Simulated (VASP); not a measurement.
# Si5P3 (P-3m1) in VASP: relaxation of shape and atoms at fixed volume with PBE

Aim: the relaxation of shape and atoms at fixed volume of Si5P3 with PBE.

Program: VASP 6.6.1. These are calculated values, not measurements. Logs are shortened: lines on timing, memory, paths and dates and some standing lists are left out, and cuts for length are marked.

**1. The cell of the first run**

The structure is trigonal, space group P-3m1 (No. 164). The conventional cell has a = 3.566 Å, b = 3.566 Å, c = 28.821 Å, α = 90.00°, β = 90.00°, γ = 120.00°. Within 3.0 Å of Si (site symmetry 3m) lie 3 P at 2.27 Å and 1 Si at 2.31 Å. Within 3.0 Å of Si (site symmetry 3m) lie 3 P at 2.28 Å and 1 Si at 2.32 Å. Si (site symmetry 3m) has 4 Si at 2.25 to 2.32 Å within 3.0 Å. Within 3.0 Å of Si (site symmetry 3m) lie 3 P at 2.28 Å and 1 Si at 2.33 Å. Si (site symmetry 3m) has 4 Si at 2.25 to 2.33 Å within 3.0 Å. Within 3.0 Å of P (site symmetry 3m) lie 3 Si at 2.27 Å. Within 3.0 Å of P (site symmetry 3m) lie 3 Si at 2.28 Å. Within 3.0 Å of P (site symmetry 3m) lie 3 Si at 2.28 Å.

**2. Relaxation of shape and atoms at fixed volume, PBE (19.84 Å³/atom)**

File INCAR:

```
SYSTEM = Si5P3
PREC = Accurate
ENCUT = 500
EDIFF = 1E-7
ISMEAR = 0
SIGMA = 0.02
LREAL = .FALSE.
LASPH = .TRUE.
NELM = 120
ALGO = Normal
ISIF = 4
LWAVE = .FALSE.
LCHARG = .FALSE.
GGA = PE
IBRION = 2
NSW = 50
EDIFFG = -0.01
GGA_COMPAT = .FALSE.
NELMIN = 4
```

File KPOINTS:

```
Automatic mesh
0
G
  12 12 1
  0 0 0
```

File POSCAR:

```
Si5P3
1.0
    3.5664971521      0.0000000000      0.0000000000
   -1.7832485761      3.0886771362      0.0000000000
    0.0000000000      0.0000000000     28.8208421919
Si P
10 6
Direct
    0.0000000000      0.0000000000      0.9599583980
    0.0000000000      0.0000000000      0.0400416020
    0.6666666667      0.3333333333      0.2176012166
    0.6666666667      0.3333333333      0.2979516566
    0.3333333333      0.6666666667      0.4098447913
    0.3333333333      0.6666666667      0.3290573946
    0.6666666667      0.3333333333      0.5901552087
    0.6666666667      0.3333333333      0.6709426054
    0.3333333333      0.6666666667      0.7823987834
    0.3333333333      0.6666666667      0.7020483434
    0.6666666667      0.3333333333      0.9265867553
    0.3333333333      0.6666666667      0.0734132447
    0.0000000000      0.0000000000      0.1840122386
    0.6666666667      0.3333333333      0.4436213763
    0.3333333333      0.6666666667      0.5563786237
    0.0000000000      0.0000000000      0.8159877614
```

Potentials or basis: VASP PAW PBE potentials, release 64 (Si, P).

Command:

```console
> cat potpaw_PBE.64/Si/POTCAR potpaw_PBE.64/P/POTCAR > POTCAR
> mpirun -np 1 vasp_std > vasp.out
```

OUTCAR:

```text
SYSTEM = Si5P3
   PREC = Accurate
   ENCUT = 500
   EDIFF = 1E-7
   ISMEAR = 0
   LREAL = .FALSE.
   LASPH = .TRUE.
   NELM = 120
   ISIF = 4
   GGA = PE
   IBRION = 2
   NSW = 50
   EDIFFG = -0.01
   NELMIN = 4

 ion  position               nearest neighbor table
   1  0.000  0.000  0.960-  11 2.27  11 2.27  11 2.27   2 2.31
   2  0.000  0.000  0.040-  12 2.27  12 2.27  12 2.27   1 2.31
   3  0.667  0.333  0.218-  13 2.28  13 2.28  13 2.28   4 2.32
   4  0.667  0.333  0.298-   6 2.25   6 2.25   6 2.25   3 2.32
   5  0.333  0.667  0.410-  14 2.28  14 2.28  14 2.28   6 2.33
   6  0.333  0.667  0.329-   4 2.25   4 2.25   4 2.25   5 2.33
   7  0.667  0.333  0.590-  15 2.28  15 2.28  15 2.28   8 2.33
   8  0.667  0.333  0.671-  10 2.25  10 2.25  10 2.25   7 2.33
   9  0.333  0.667  0.782-  16 2.28  16 2.28  16 2.28  10 2.32
  10  0.333  0.667  0.702-   8 2.25   8 2.25   8 2.25   9 2.32
  11  0.667  0.333  0.927-   1 2.27   1 2.27   1 2.27
  12  0.333  0.667  0.073-   2 2.27   2 2.27   2 2.27
  13  0.000  0.000  0.184-   3 2.28   3 2.28   3 2.28
  14  0.667  0.333  0.444-   5 2.28   5 2.28   5 2.28
  15  0.333  0.667  0.556-   7 2.28   7 2.28   7 2.28
  16  0.000  0.000  0.816-   9 2.28   9 2.28   9 2.28

  LATTYP: Found a hexagonal cell.
 ALAT       =     3.5664971521
 C/A-ratio  =     8.0809940294

  Lattice vectors:

 A1 = (   3.5664971521,   0.0000000000,   0.0000000000)
 A2 = (  -1.7832485761,   3.0886771362,   0.0000000000)
 A3 = (   0.0000000000,   0.0000000000,  28.8208421919)

Analysis of symmetry for initial positions (statically):
=====================================================================
 Subroutine PRICEL returns:
 Original cell was already a primitive cell.

 Routine SETGRP: Setting up the symmetry group for a
 hexagonal supercell.

 Subroutine GETGRP returns: Found 12 space group operations
 (whereof 12 operations were pure point group operations)
 out of a pool of 24 trial point group operations.

The static configuration has the point symmetry D_3d.

Analysis of symmetry for dynamics (positions and initial velocities):
=====================================================================
 Subroutine PRICEL returns:
 Original cell was already a primitive cell.

 Routine SETGRP: Setting up the symmetry group for a
 hexagonal supercell.

 Subroutine GETGRP returns: Found 12 space group operations
 (whereof 12 operations were pure point group operations)
 out of a pool of 24 trial point group operations.

The dynamic configuration has the point symmetry D_3d.

 Subroutine INISYM returns: Found 12 space group operations
 (whereof 12 operations are pure point group operations),
 and found     1 'primitive' translations

----------------------------------------------------------------------------------------

                                     Primitive cell

  volume of cell :     317.4834

  direct lattice vectors                    reciprocal lattice vectors
     3.566497152  0.000000000  0.000000000     0.280387158  0.161881601  0.000000000
    -1.783248576  3.088677136  0.000000000     0.000000000  0.323763202  0.000000000
     0.000000000  0.000000000 28.820842192     0.000000000  0.000000000  0.034697112

  length of vectors
     3.566497152  3.566497152 28.820842192     0.323763202  0.323763202  0.034697112

  position of ions in fractional coordinates (direct lattice)
     0.000000000  0.000000000  0.959958398
     0.000000000  0.000000000  0.040041602
     0.666666667  0.333333333  0.217601217
     0.666666667  0.333333333  0.297951657
     0.333333333  0.666666667  0.409844791
     0.333333333  0.666666667  0.329057395
[... 8 lines left out ...]
     0.333333333  0.666666667  0.556378624
     0.000000000  0.000000000  0.815987761

  ion indices of the primitive-cell ions
   primitive index   ion index
                 1           1
                 2           2
                 3           3
                 4           4
                 5           5
                 6           6
[... 8 lines left out ...]
                15          15
                16          16

----------------------------------------------------------------------------------------

 KPOINTS: Automatic mesh

Automatic generation of k-mesh.
 Grid dimensions read from file:
 generate k-points for:   12   12    1

 Generating k-lattice:

  Cartesian coordinates                     Fractional coordinates (reciprocal lattice)
     0.023365596  0.013490133  0.000000000     0.083333333 -0.000000000  0.000000000
     0.000000000  0.026980267  0.000000000     0.000000000  0.083333333  0.000000000
     0.000000000  0.000000000  0.034697112     0.000000000  0.000000000  1.000000000

  Length of vectors
     0.026980267  0.026980267  0.034697112

  Shift w.r.t. Gamma in fractional coordinates (k-lattice)
     0.000000000  0.000000000  0.000000000

 Subroutine IBZKPT returns following result:
 ===========================================

 Found     19 irreducible k-points:

 Following reciprocal coordinates:
            Coordinates               Weight
  0.000000  0.000000  0.000000      1.000000
  0.083333  0.000000  0.000000      6.000000
  0.166667  0.000000  0.000000      6.000000
  0.250000  0.000000  0.000000      6.000000
  0.333333 -0.000000  0.000000      6.000000
  0.416667  0.000000  0.000000      6.000000
[... 11 lines left out ...]
  0.333333  0.250000  0.000000     12.000000
  0.333333  0.333333  0.000000      2.000000
   k-points           NKPTS =     19   k-points in BZ     NKDIM =     19   number of bands    NBANDS=     44
   number of dos      NEDOS =    301   number of ions     NIONS =     16
   total plane-waves  NPLWV = 164640
   dimension x,y,z NGX =    28 NGY =   28 NGZ =  210
   dimension x,y,z NGXF=    56 NGYF=   56 NGZF=  420
   ions per type =              10   6
   NGX,Y,Z   is equivalent  to a cutoff of  13.05, 13.05, 12.11 a.u.
   NGXF,Y,Z  is equivalent  to a cutoff of  26.10, 26.10, 24.23 a.u.
 SYSTEM =  Si5P3
   PREC   = accura    normal or accurate (medium, high low for compatibility)
   ISTART =      0    job   : 0-new  1-cont  2-samecut
   ICHARG =      2    charge: 1-file 2-atom 10-const
   ISPIN  =      1    spin polarized calculation?
   LNONCOLLINEAR =      F non collinear calculations
   LSORBIT =      F    spin-orbit coupling
   LASPH  =      T    aspherical Exc in radial PAW
   ENCUT  =  500.0 eV  36.75 Ry    6.06 a.u.   6.50  6.50 52.55*2*pi/ulx,y,z
   NELM   =    120;   NELMIN=  4; NELMDL= -5     # of ELM steps
   EDIFF  = 0.1E-06   stopping-criterion for ELM
   LREAL  =      F    real-space projection
   EDIFFG = -.1E-01   stopping-criterion for IOM
   NSW    =     50    number of steps for IOM
   IBRION =      2    ionic relax: 0-MD 1-quasi-New 2-CG
   NFREE  =      1    steps in history (QN), initial steepest desc. (CG)
   ISIF   =      4    stress and relaxation
   ISYM   =      2    0-nonsym 1-usesym 2-fastsym
   POTIM  = 0.5000    time-step for ionic-motion
   TEBEG  =    0.0;   TEEND  =   0.0 temperature during run
   PSTRESS=    0.0 pullay stress
   NELECT =      70.0000    total number of electrons
   NUPDOWN=      -1.0000    fix difference up-down
   EMIN   =  10.00;   EMAX   =-10.00  energy-range for DOS
   EFERMI =   0.00;   METHOD = LEGACY
   ISMEAR =     0;   SIGMA  =   0.02  broadening in eV -4-tet -1-fermi 0-gaus
   EFERMI_NEDOS =   21; number of points for ismear=-14 and -15
   IALGO  =     38    algorithm
   IMIX   =      4    mixing-type and parameters
     AMIX     =   0.40;   BMIX     =  1.00
     AMIX_MAG =   1.60;   BMIX_MAG =  1.00
  volume/ion in A,a.u.               =      19.84       133.91
  Fermi-wavevector in a.u.,A,eV,Ry     =   0.989010  1.868957 13.308401  0.978140
  Thomas-Fermi vector in A             =   2.120577
   LORBIT       =      0    0 simple, 1 ext, 2 COOP (PROOUT), +10 PAW based schemes
   GGA     = PE    functional components
   LHFCALC =     F    Hartree Fock is set to
   AEXX    =    0.0000 exact exchange contribution
   IVDW    =     0    specifies the selected vdW correction
   LEPSILON=     F    determine dielectric tensor
   LRPA    =     F    only Hartree local field effects (RPA)
 conjugate gradient relaxation of ions
 non-spin polarized calculation
 Gauss-broadening in eV      SIGMA  =   0.02
  energy-cutoff  :      500.00
  volume of cell :      317.48
 maximum number of plane-waves:      8145
 NGX is ok and might be reduce to    28

--------------------------------------- Ionic step        1  -------------------------------------------

 number of electron      69.9999999 magnetization

 Free energy of the ion-electron system (eV)
  ---------------------------------------------------
  ext. energy  EPLUGINS =         0.00000000
  ---------------------------------------------------
  free energy    TOTEN  =       -87.50824463 eV

  energy without entropy =      -87.50824463  energy(sigma->0) =      -87.50824463

------------------------ aborting loop because EDIFF is reached ----------------------------------------

  FORCE on cell =-STRESS in cart. coord.  units (eV):
  Direction    XX          YY          ZZ          XY          YZ          ZX
  --------------------------------------------------------------------------------------
  -------------------------------------------------------------------------------------
  Total        8.7945733      8.7945733      7.8228697     -0.0000000      0.0000000      0.0000000
  in kB       44.3817367     44.3817367     39.4780432     -0.0000000      0.0000000      0.0000000
  external PRESSURE =      42.7471722 kB  Pullay stress =       0.0000000 kB
[... 131 lines left out ...]
  FREE ENERGIE OF THE ION-ELECTRON SYSTEM (eV)
  ---------------------------------------------------
  free  energy   TOTEN  =       -87.5230989937 eV

  energy  without entropy=      -87.5230989937  energy(sigma->0) =      -87.52309899

[... ionic steps 4 to 14 ...]

--------------------------------------- Ionic step       15  -------------------------------------------

 number of electron      70.0000000 magnetization

------------------------ aborting loop because EDIFF is reached ----------------------------------------

  FORCE on cell =-STRESS in cart. coord.  units (eV):
  Direction    XX          YY          ZZ          XY          YZ          ZX
  --------------------------------------------------------------------------------------
  -------------------------------------------------------------------------------------
  Total        4.7551730      4.7551730      4.7712425     -0.0000000      0.0000000      0.0000000
  in kB       23.9969386     23.9969386     24.0780332     -0.0000000      0.0000000      0.0000000
  external PRESSURE =      24.0239701 kB  Pullay stress =       0.0000000 kB
[... 85 lines left out ...]
  energy  without entropy=      -87.5685116429  energy(sigma->0) =      -87.56851164

--------------------------------------- Ionic step       17  -------------------------------------------

 number of electron      70.0000000 magnetization

 Free energy of the ion-electron system (eV)
  ---------------------------------------------------
  ext. energy  EPLUGINS =         0.00000000
  ---------------------------------------------------
  free energy    TOTEN  =       -87.56853481 eV

  energy without entropy =      -87.56853481  energy(sigma->0) =      -87.56853481

 E-fermi :   6.2242     XC(G=0):  -9.4754

 val. band max:        6.1379141933   @ k =   0.0000   0.0000   0.0000
 cond. band min:       6.3839235443   @ k =   0.4167   0.0000   0.0000
 fundamental gap:      0.2460093510
 Fermi energy:         6.2242256276

 k-point     1 :       0.0000    0.0000    0.0000
  band No.  band energies     occupation
      1      -7.6678      2.00000
      2      -7.5326      2.00000
      3      -7.4307      2.00000
      4      -7.3152      2.00000
      5      -7.2822      2.00000
      6      -6.9409      2.00000
[... 925 lines left out ...]
  FREE ENERGIE OF THE ION-ELECTRON SYSTEM (eV)
  ---------------------------------------------------
  free  energy   TOTEN  =       -87.5685348084 eV

  energy  without entropy=      -87.5685348084  energy(sigma->0) =      -87.56853481

 reached required accuracy - stopping structural energy minimisation
```

It took 69 min on 1 thread of Oxide Virtual Turin-like, shared host; peak memory 0.51 GiB.

What came out:

- Free energy: -87.5685 eV
- Energy gained by relaxing: 3.8 meV/atom
- Ionic steps: 17
- Pressure after relaxing: 2.4 GPa
- Largest force after relaxing: 0.008 eV/Å
- Band gap on the k mesh: 0.25 eV (least direct gap 1.59 eV)

Forces on the atoms (eV/Å):
```
Si   0.000  0.000 -0.003
Si   0.000  0.000  0.003
Si   0.000  0.000  0.000
Si   0.000  0.000 -0.003
Si   0.000  0.000 -0.001
Si   0.000  0.000 -0.008
Si   0.000  0.000  0.001
Si   0.000  0.000  0.008
Si   0.000  0.000  0.000
Si   0.000  0.000  0.003
P    0.000  0.000  0.000
P    0.000  0.000  0.000
P    0.000  0.000 -0.008
P    0.000  0.000 -0.006
P    0.000  0.000  0.006
P    0.000  0.000  0.008
```

The path:
```
step  energy change (eV)  largest force (eV/Å)  pressure (GPa)  volume (Å³)
   1              0.0000                0.2381            4.27       317.48
   2             -0.0135                0.1920            3.93       317.48
   3             -0.0149                0.2800            3.78       317.48
   4             -0.0237                0.2549            3.62       317.48
   5             -0.0404                0.1958            3.15       317.48
   6             -0.0319                0.2617            2.27       317.48
   7             -0.0436                0.1572            2.84       317.48
   8             -0.0521                0.1108            2.71       317.48
   9             -0.0565                0.0913            2.50       317.48
  10             -0.0566                0.0868            2.52       317.48
  11             -0.0583                0.0675            2.47       317.48
  12             -0.0589                0.0605            2.42       317.48
  13             -0.0598                0.0621            2.42       317.48
  14             -0.0598                0.0585            2.42       317.48
  15             -0.0602                0.0152            2.40       317.48
  16             -0.0603                0.0137            2.40       317.48
  17             -0.0603                0.0083            2.39       317.48
```

Final structure:
```yaml
crystal:
  lattice:
    - [3.59142, 0.00000, 0.00000]
    - [-1.79571, 3.11026, 0.00000]
    - [0.00000, 0.00000, 28.42229]
  atoms:
    - { symbol: Si, position: [0.00000, 0.00000, 0.95908] }
    - { symbol: Si, position: [0.00000, 0.00000, 0.04092] }
    - { symbol: Si, position: [0.66667, 0.33333, 0.21542] }
    - { symbol: Si, position: [0.66667, 0.33333, 0.29750] }
    - { symbol: Si, position: [0.33333, 0.66667, 0.41191] }
    - { symbol: Si, position: [0.33333, 0.66667, 0.32944] }
    - { symbol: Si, position: [0.66667, 0.33333, 0.58809] }
    - { symbol: Si, position: [0.66667, 0.33333, 0.67056] }
    - { symbol: Si, position: [0.33333, 0.66667, 0.78458] }
    - { symbol: Si, position: [0.33333, 0.66667, 0.70250] }
    - { symbol: P, position: [0.66667, 0.33333, 0.92487] }
    - { symbol: P, position: [0.33333, 0.66667, 0.07513] }
    - { symbol: P, position: [0.00000, 0.00000, 0.18106] }
    - { symbol: P, position: [0.66667, 0.33333, 0.44647] }
    - { symbol: P, position: [0.33333, 0.66667, 0.55353] }
    - { symbol: P, position: [0.00000, 0.00000, 0.81894] }
```

Levels at points of the mesh, in eV from the valence-band top:
```csv
k point,band 33,band 34,band 35,band 36,band 37,band 38
"(0.00, 0.00, 0.00)",-0.18,-0.18,0.00,1.59,1.61,1.84
"(0.50, 0.00, 0.00)",-1.94,-1.92,-1.53,0.33,0.37,0.58
```

Caveat: this functional lacks dispersion, which binds layers or chains, so the pressure and a relaxed spacing across them are unreliable. A k mesh can miss the band edges.
